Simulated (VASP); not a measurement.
# HfB2 (P6/mmm) in VASP: single point with LDA

Aim: the single point of HfB2 with LDA.

All numbers are computed with VASP 6.6.1; they aren't measurements. Logs are shortened: lines on timing, memory, paths and dates and some standing lists are left out, and cuts for length are marked.

## 1. The cell of the first run

Symmetry: P6/mmm, No. 191, hexagonal system. Conventional cell: a = 3.133 Å, b = 3.133 Å, c = 3.479 Å, α = 90.00°, β = 90.00°, γ = 120.00°. Hf (site symmetry 6/mmm) has 12 B at 2.51 Å and 6 Hf at 3.13 Å within 3.3 Å. B (site symmetry -6m2) has 3 B at 1.81 Å within 2.4 Å.

## 2. Single point, LDA

INCAR reads:

```
ALGO = Normal
EDIFF = 1E-6
ENCUT = 500
GGA_COMPAT = F
ISIF = 2
ISMEAR = 0
LASPH = T
LCHARG = F
LREAL = F
LWAVE = F
NBANDS = 15
NELM = 120
PREC = Accurate
SIGMA = 0.1
```

KPOINTS reads:

```
k-points
0
Gamma
  15 15 12
```

POSCAR reads:

```
HfB2
1.0
    3.1326790800      0.0000000000      0.0000000000
   -1.5663395400      2.7129796700      0.0000000000
    0.0000000000      0.0000000000      3.4792139900
Hf B
1 2
Direct
    0.0000000000      0.0000000000      0.0000000000
    0.3333333300      0.6666666700      0.5000000000
    0.6666666700      0.3333333300      0.5000000000
```

Potentials or basis: VASP PAW LDA potentials, release 64 (Hf_pv, B).

The run is started by

```console
> cat potpaw_LDA.64/Hf_pv/POTCAR potpaw_LDA.64/B/POTCAR > POTCAR
> mpirun -np 1 vasp_std > vasp.out
```

OUTCAR:

```text
EDIFF = 1E-6
   ENCUT = 500
   ISIF = 2
   ISMEAR = 0
   LASPH = T
   LREAL = F
   NELM = 120
   PREC = Accurate

 ion  position               nearest neighbor table
   1  0.000  0.000  0.000-   2 2.51   3 2.51   2 2.51   3 2.51   3 2.51   3 2.51   2 2.51   2 2.51
                             3 2.51   3 2.51   2 2.51   2 2.51
   2  0.333  0.667  0.500-   3 1.81   3 1.81   3 1.81   1 2.51   1 2.51   1 2.51   1 2.51   1 2.51
                             1 2.51
   3  0.667  0.333  0.500-   2 1.81   2 1.81   2 1.81   1 2.51   1 2.51   1 2.51   1 2.51   1 2.51
                             1 2.51

  LATTYP: Found a hexagonal cell.
 ALAT       =     3.1326790800
 C/A-ratio  =     1.1106193457

  Lattice vectors:

 A1 = (   3.1326790800,   0.0000000000,   0.0000000000)
 A2 = (  -1.5663395400,   2.7129796700,   0.0000000000)
 A3 = (   0.0000000000,   0.0000000000,   3.4792139900)

Analysis of symmetry for initial positions (statically):
=====================================================================
 Subroutine PRICEL returns:
 Original cell was already a primitive cell.

 Routine SETGRP: Setting up the symmetry group for a
 hexagonal supercell.

 Subroutine GETGRP returns: Found 24 space group operations
 (whereof 24 operations were pure point group operations)
 out of a pool of 24 trial point group operations.

The static configuration has the point symmetry D_6h.

Analysis of symmetry for dynamics (positions and initial velocities):
=====================================================================
 Subroutine PRICEL returns:
 Original cell was already a primitive cell.

 Routine SETGRP: Setting up the symmetry group for a
 hexagonal supercell.

 Subroutine GETGRP returns: Found 24 space group operations
 (whereof 24 operations were pure point group operations)
 out of a pool of 24 trial point group operations.

The dynamic configuration has the point symmetry D_6h.

 Subroutine INISYM returns: Found 24 space group operations
 (whereof 24 operations are pure point group operations),
 and found     1 'primitive' translations

----------------------------------------------------------------------------------------

                                     Primitive cell

  volume of cell :      29.5695

  direct lattice vectors                    reciprocal lattice vectors
     3.132679080  0.000000000  0.000000000     0.319215590  0.184299206  0.000000000
    -1.566339540  2.712979670  0.000000000     0.000000000  0.368598413  0.000000000
     0.000000000  0.000000000  3.479213990     0.000000000  0.000000000  0.287421240

  length of vectors
     3.132679080  3.132679084  3.479213990     0.368598413  0.368598413  0.287421240

  position of ions in fractional coordinates (direct lattice)
     0.000000000  0.000000000  0.000000000
     0.333333330  0.666666670  0.500000000
     0.666666670  0.333333330  0.500000000

  ion indices of the primitive-cell ions
   primitive index   ion index
                 1           1
                 2           2
                 3           3

----------------------------------------------------------------------------------------

 KPOINTS: k-points

Automatic generation of k-mesh.
 Grid dimensions read from file:
 generate k-points for:   15   15   12

 Generating k-lattice:

  Cartesian coordinates                     Fractional coordinates (reciprocal lattice)
     0.021281039  0.012286614  0.000000000     0.066666667  0.000000000  0.000000000
     0.000000000  0.024573228  0.000000000     0.000000000  0.066666667  0.000000000
     0.000000000  0.000000000  0.023951770     0.000000000  0.000000000  0.083333333

  Length of vectors
     0.024573228  0.024573228  0.023951770

  Shift w.r.t. Gamma in fractional coordinates (k-lattice)
     0.000000000  0.000000000  0.000000000

 Subroutine IBZKPT returns following result:
 ===========================================

 Found    189 irreducible k-points:

 Following reciprocal coordinates:
            Coordinates               Weight
  0.000000  0.000000  0.000000      1.000000
  0.066667  0.000000  0.000000      6.000000
  0.133333  0.000000  0.000000      6.000000
  0.200000  0.000000  0.000000      6.000000
  0.266667  0.000000  0.000000      6.000000
  0.333333  0.000000  0.000000      6.000000
[... 16 lines left out ...]
  0.333333  0.200000  0.000000     12.000000
  0.400000  0.200000  0.000000      6.000000
 [... further k-points ...]
   k-points           NKPTS =    189   k-points in BZ     NKDIM =    189   number of bands    NBANDS=     15
   number of dos      NEDOS =    301   number of ions     NIONS =      3
   total plane-waves  NPLWV =  16128
   dimension x,y,z NGX =    24 NGY =   24 NGZ =   28
   dimension x,y,z NGXF=    48 NGYF=   48 NGZF=   56
   ions per type =               1   2
   NGX,Y,Z   is equivalent  to a cutoff of  12.74, 12.74, 13.38 a.u.
   NGXF,Y,Z  is equivalent  to a cutoff of  25.47, 25.47, 26.76 a.u.
 SYSTEM =  unknown system
   PREC   = accura    normal or accurate (medium, high low for compatibility)
   ISTART =      0    job   : 0-new  1-cont  2-samecut
   ICHARG =      2    charge: 1-file 2-atom 10-const
   ISPIN  =      1    spin polarized calculation?
   LNONCOLLINEAR =      F non collinear calculations
   LSORBIT =      F    spin-orbit coupling
   LASPH  =      T    aspherical Exc in radial PAW
   ENCUT  =  500.0 eV  36.75 Ry    6.06 a.u.   5.71  5.71  6.34*2*pi/ulx,y,z
   NELM   =    120;   NELMIN=  2; NELMDL= -5     # of ELM steps
   EDIFF  = 0.1E-05   stopping-criterion for ELM
   LREAL  =      F    real-space projection
[... 7 lines left out ...]
   TEBEG  =    0.0;   TEEND  =   0.0 temperature during run
   PSTRESS=    0.0 pullay stress
   NELECT =      16.0000    total number of electrons
   NUPDOWN=      -1.0000    fix difference up-down
   EMIN   =  10.00;   EMAX   =-10.00  energy-range for DOS
   EFERMI =   0.00;   METHOD = LEGACY
   ISMEAR =     0;   SIGMA  =   0.10  broadening in eV -4-tet -1-fermi 0-gaus
   EFERMI_NEDOS =   21; number of points for ismear=-14 and -15
   IALGO  =     38    algorithm
   IMIX   =      4    mixing-type and parameters
     AMIX     =   0.40;   BMIX     =  1.00
     AMIX_MAG =   1.60;   BMIX_MAG =  1.00
  volume/ion in A,a.u.               =       9.86        66.51
  Fermi-wavevector in a.u.,A,eV,Ry     =   1.334034  2.520959 24.213571  1.779647
  Thomas-Fermi vector in A             =   2.462847
   LORBIT       =      0    0 simple, 1 ext, 2 COOP (PROOUT), +10 PAW based schemes
   GGA     = CA    functional components
   LHFCALC =     F    Hartree Fock is set to
   AEXX    =    0.0000 exact exchange contribution
   IVDW    =     0    specifies the selected vdW correction
   LEPSILON=     F    determine dielectric tensor
   LRPA    =     F    only Hartree local field effects (RPA)
 non-spin polarized calculation
 Gauss-broadening in eV      SIGMA  =   0.10
  energy-cutoff  :      500.00
  volume of cell :       29.57
 maximum number of plane-waves:       763
 NGX is ok and might be reduce to    24

 number of electron      15.9999998 magnetization

 Free energy of the ion-electron system (eV)
  ---------------------------------------------------
  ext. energy  EPLUGINS =         0.00000000
  ---------------------------------------------------
  free energy    TOTEN  =       -28.92806445 eV

  energy without entropy =      -28.92693645  energy(sigma->0) =      -28.92750045

 E-fermi :   7.7015     XC(G=0): -12.7447

 val. band max:        7.6734973601   @ k =   0.4000   0.1333   0.0000
 cond. band min:       7.7154436729   @ k =   0.0667   0.0667   0.4167
 fundamental gap:      0.0419463127
 Fermi energy:         7.7015363745

 k-point     1 :       0.0000    0.0000    0.0000
  band No.  band energies     occupation
      1     -22.7840      2.00000
      2     -22.2588      2.00000
      3     -22.2588      2.00000
      4      -5.8985      2.00000
      5       4.6661      2.00000
      6       4.8152      2.00000
      7       4.8152      2.00000
      8       4.9887      2.00000
      9      11.6566      0.00000
     10      11.6566      0.00000
     11      12.2958      0.00000
     12      12.2958      0.00000
     13      12.7636      0.00000
     14      12.7636      0.00000
     15      12.9366      0.00000

 k-point     2 :       0.0667    0.0000    0.0000
  band No.  band energies     occupation
      1     -22.7781      2.00000
      2     -22.2956      2.00000
      3     -22.2670      2.00000
      4      -5.8016      2.00000
      5       4.5454      2.00000
      6       4.7663      2.00000
      7       4.8128      2.00000
      8       4.8980      2.00000
      9      11.4991      0.00000
     10      11.5890      0.00000
     11      11.7818      0.00000
     12      11.7906      0.00000
     13      13.1535      0.00000
     14      13.4733      0.00000
     15      13.5555      0.00000

 k-point     3 :       0.1333    0.0000    0.0000
  band No.  band energies     occupation
      1     -22.7613      2.00000
      2     -22.3981      2.00000
      3     -22.2898      2.00000
      4      -5.5181      2.00000
      5       3.8567      2.00000
      6       4.6631      2.00000
      7       4.7928      2.00000
      8       5.0279      2.00000
      9      10.5406      0.00000
     10      11.4055      0.00000
     11      11.4104      0.00000
     12      12.0265      0.00000
     13      13.5834      0.00000
     14      14.4115      0.00000
     15      14.7341      0.00000
[... 343 lines left out ...]
 k-point    23 :       0.3333    0.2000    0.0000
  band No.  band energies     occupation
      1     -22.9434      2.00000
      2     -22.6389      2.00000
      3     -22.6025      2.00000
      4      -2.0166      2.00000
      5      -0.1526      2.00000
      6       1.7981      2.00000
      7       4.0646      2.00000
      8       6.8416      2.00000
      9       7.4792      1.99833
     10       9.9685      0.00000
     11      13.0140      0.00000
     12      14.6086      0.00000
     13      16.1435      0.00000
     14      17.4422      0.00000
     15      17.8880      0.00000

 k-point    24 :       0.4000    0.2000    0.0000
  band No.  band energies     occupation
      1     -22.9582      2.00000
      2     -22.6340      2.00000
      3     -22.6209      2.00000
      4      -1.2974      2.00000
      5      -0.8885      2.00000
      6       1.6927      2.00000
      7       4.1059      2.00000
      8       6.6229      2.00000
      9       7.4372      1.99981
     10      10.6780      0.00000
     11      12.3059      0.00000
     12      14.5773      0.00000
     13      16.6670      0.00000
     14      17.8537      0.00000
     15      18.0912      0.00000

 [... further k-points ...]

------------------------ aborting loop because EDIFF is reached ----------------------------------------

  FORCE on cell =-STRESS in cart. coord.  units (eV):
  Direction    XX          YY          ZZ          XY          YZ          ZX
  --------------------------------------------------------------------------------------
  -------------------------------------------------------------------------------------
  Total       -1.5050396     -1.5050396     -1.6974911      0.0000000      0.0000000      0.0000000
  in kB      -81.5483042    -81.5483045    -91.9759959      0.0000000      0.0000000      0.0000000
  external PRESSURE =     -85.0242016 kB  Pullay stress =       0.0000000 kB

 VOLUME and BASIS-vectors are now :
 -----------------------------------------------------------------------------
  energy-cutoff  :      500.00
  volume of cell :       29.57
      direct lattice vectors                 reciprocal lattice vectors
     3.132679080  0.000000000  0.000000000     0.319215590  0.184299206  0.000000000
    -1.566339540  2.712979670  0.000000000     0.000000000  0.368598413  0.000000000
     0.000000000  0.000000000  3.479213990     0.000000000  0.000000000  0.287421240

 POSITION                                       TOTAL-FORCE (eV/Angst)
 -----------------------------------------------------------------------------------
      0.00000      0.00000      0.00000         0.000000      0.000000      0.000000
     -0.00000      1.80865      1.73961        -0.000000      0.000000      0.000000
      1.56634      0.90433      1.73961         0.000000     -0.000000      0.000000
 -----------------------------------------------------------------------------------
    total drift:                                0.000000     -0.000000     -0.000000

  FREE ENERGIE OF THE ION-ELECTRON SYSTEM (eV)
  ---------------------------------------------------
  free  energy   TOTEN  =       -28.9280644507 eV

  energy  without entropy=      -28.9269364470  energy(sigma->0) =      -28.92750045
```

Wall time 94 s (1 thread of Intel Xeon (Emerald Rapids), shared host); peak memory 0.19 GiB.

Results:

| Item | Value |
| --- | --- |
| Free energy | -28.9281 eV |
| Pressure | -8.5 GPa |
| Band gap on the k mesh | zero (bands 8 and 9 overlap by 1.05 eV) |

Levels at points of the mesh, in eV from the Fermi level:
| k point | band 4 | band 5 | band 6 | band 7 | band 8 | band 9 | band 10 | band 11 | band 12 | band 13 |
| --- | --- | --- | --- | --- | --- | --- | --- | --- | --- | --- |
| (0.00, 0.00, 0.00) | -13.60 | -3.04 | -2.89 | -2.89 | -2.71 | 3.96 | 3.96 | 4.59 | 4.59 | 5.06 |
| (0.00, 0.00, 0.50) | -11.13 | -8.32 | -1.17 | -1.17 | 0.30 | 0.30 | 0.95 | 0.95 | 2.12 | 5.13 |

Caveat: the cell stands under tension; spin-orbit coupling is left out, which moves the levels of the heavy elements.

The gap in the log of VASP goes by the Fermi energy; the results here count the filled bands.